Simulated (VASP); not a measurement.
Here is a VASP 6.6.1 calculation.

File INCAR:

```
SYSTEM = TaSi6O16
PREC = Accurate
ENCUT = 520
EDIFF = 1E-6
ISMEAR = -1
SIGMA = 0.01
LREAL = .FALSE.
LASPH = .TRUE.
NELM = 120
ALGO = Normal
ISIF = 2
LWAVE = .FALSE.
LCHARG = .TRUE.
GGA = PE
LELF = .TRUE.
LVHAR = .TRUE.
NBANDS = 82
NELECT = 134.0
GGA_COMPAT = .FALSE.
```

KPOINTS

```
Automatic mesh
0
G
  1 1 1
  0 0 0
```

Contents of POSCAR:

```
TaSi6O16
1.0
    0.0000000000      5.0813926900      7.0944098900
    5.0813926900      0.0000000000      7.0944098900
    5.0813926900      5.0813926900      0.0000000000
Si Ta O
6 1 16
Direct
    0.2455686025      0.2557999179      0.4806159569
    0.7408083742      0.7664470883      0.9148974888
    0.5715329726      0.1731249740      0.6106640030
    0.4182226528      0.8556281346      0.3558726643
    0.9550172802      0.3091290810      0.8957669667
   -0.0308216702      0.0413940004      0.3343531824
    0.5656026542      0.4442837099     -0.2275268586
    0.1830137057      0.2049001623      0.7443155617
    0.5389831070      0.8196786506      0.1208260673
    0.4477110043      0.3137684032      0.7930720604
    0.9113134648      0.9213891477      0.3039618875
    0.4204312771      0.2955950310      0.4471482412
    0.9215602644      0.7553883805      0.9232771339
    0.1882677581      0.9105400694      0.4121891547
    0.8304260771      0.2514288115      0.8502312501
   -0.0125056950      0.2152286222      0.1327078049
    0.5481775870      0.6334255094      0.5139708037
    0.4047723275      0.0261350499      0.4098066496
    0.8026189529      0.5608455320      0.8605340578
    0.4003234998      0.5936782463      0.9632865938
    0.7707004562      0.1877591318      0.5155598071
    0.0518863300      0.4219025285      0.3810233078
    0.6148860068      0.9501446861      0.7234984712
```

Potentials or basis: VASP PAW PBE potentials, release 64 (Si, Ta_pv, O).

Run with:

```sh
$ cat potpaw_PBE.64/Si/POTCAR potpaw_PBE.64/Ta_pv/POTCAR potpaw_PBE.64/O/POTCAR > POTCAR
$ mpirun -np 1 vasp_gam > vasp.out
```

Question: What does it give for the largest force?

Answer: 0.462 eV/Å.

Forces in eV/Å, atoms in the order of the input:
```
Si  -0.055  0.128  0.037
Si   0.001 -0.106 -0.143
Si   0.005 -0.015 -0.001
Si  -0.017  0.020 -0.007
Si   0.008  0.012  0.001
Si   0.077  0.064  0.125
Ta  -0.362 -0.035  0.044
O   -0.028 -0.003  0.025
O   -0.032 -0.003  0.026
O   -0.010 -0.027 -0.120
O   -0.073 -0.046 -0.128
O   -0.004 -0.028 -0.012
O   -0.004  0.094  0.125
O    0.005 -0.027 -0.004
O   -0.033  0.104  0.021
O    0.003  0.021 -0.021
O   -0.015 -0.076  0.059
O    0.035 -0.011  0.012
O    0.024  0.002  0.012
O    0.459  0.038 -0.029
O   -0.016  0.010  0.021
O    0.035 -0.148 -0.028
O   -0.003  0.033 -0.015
```

Caveat: the k points lie up to 0.98 Å⁻¹ apart; the cell carries a net charge on a neutralising background, which shifts energy and pressure.

Cost: the PBE single point behind this (23 atoms in its input) took 52 s of wall time on one MPI rank of AMD EPYC 9R45 (Zen 5). The host was shared with other jobs.
